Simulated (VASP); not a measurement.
Set up this calculation in VASP 6.6.1, as the native input.

- Task: single point
- Functional: PBEsol
- Potentials or basis: VASP PAW PBE potentials, release 64 (C, H)
- Cutoff: 520 eV
- k mesh: 2 × 2 × 1
- Occupations: gaussian, width 0.02 eV
- Spin: collinear spin, zero start
- Starting moments: [0.0, 0.0, 0.0, 0.0, 0.0, 0.0, 0.0, 0.0, 0.0, 0.0, 0.0, 0.0, 0.0, 0.0, 0.0, 0.0, 0.0, 0.0, 0.0] μB
- Dipole correction: no
- Further INCAR settings: LREAL = Auto; ALGO = Normal; EDIFF = 1e-06; NBANDS = 56

The structure of HC18 lies in POSCAR:

```
HC18
1.0
    7.3980000000      0.0000000000      0.0000000000
   -3.6990000000      6.4068560000      0.0000000000
    0.0000000000      0.0000000000     12.0000000000
C H
18 1
Direct
   -0.0019483016      0.0014205095      0.0800185000
    0.2205926947      0.1107452704      0.0816695000
   -0.0021996985      0.3326784619      0.0822539167
    0.2204714338      0.4443837976      0.0823193333
   -0.0022194798      0.6670671231      0.0953093333
    0.2250923956      0.7799341830      0.0843051667
    0.3327978062     -0.0000783536      0.0821060000
    0.5543089570      0.1105432992      0.0811317500
    0.3317707083      0.3330831846      0.0820355833
    0.5541110476      0.4442634578      0.0816636667
    0.3321754511      0.6670554169      0.0822505833
    0.5536956773      0.7781777833      0.0803621667
    0.6650990423     -0.0002447378      0.0806916667
    0.8866750990      0.1111571729      0.0803653333
    0.6649307298      0.3320547551      0.0821016667
    0.8849198761      0.4397600008      0.0843067500
    0.6634332599      0.6668027188      0.0800132500
    0.8835606400      0.7812953811      0.0784401667
    0.9697992944      0.6951052123      0.1861550833
```

The input as run:

INCAR

```
PREC     = Accurate       # precision mode
ENCUT    = 520            # plane-wave cutoff, eV
EDIFF    = 1E-6           # SCF threshold, eV
ISMEAR   = 0              # smearing method
SIGMA    = 0.02           # smearing width, eV
LREAL    = Auto         
LASPH    = T              # aspherical terms in the spheres
NELM     = 150            # most SCF steps
ALGO     = Normal         # electronic algorithm
ISIF     = 2              # what is computed and relaxed
LWAVE    = F              # write WAVECAR
LCHARG   = F              # write CHGCAR
ISPIN    = 2              # spin polarisation
MAGMOM   = 0 0 0 0 0 0 0 0 0 0 0 0 0 0 0 0 0 0 0 # initial moments
LORBIT   = 11             # projections on sites
GGA      = PS             # functional
NBANDS   = 56             # bands
```

KPOINTS

```
regular mesh
0
Gamma
  2 2 1
```

Potentials or basis: VASP PAW PBE potentials, release 64 (C, H).

The run is started by

```bash
$ cat potpaw_PBE.64/C/POTCAR potpaw_PBE.64/H/POTCAR > POTCAR
$ mpirun -np 1 vasp_std > vasp.out
```

Results of the run:

* Largest force: 0.724 eV/Å
* Net moment: 0.00 μB per cell
* Valence electrons inside the program's atomic spheres: C 2.66, 2.63, 2.64, 2.65, 2.62 (each value once); H 0.60

Caveat: the k points lie up to 0.49 Å⁻¹ apart; the PAW data sets were made with another functional, which shifts forces and pressure a little.

It took 23 min on 1 thread of Intel(R) Xeon(R) Platinum 8488C (Sapphire Rapids) (shared host), peak memory 0.85 GiB.
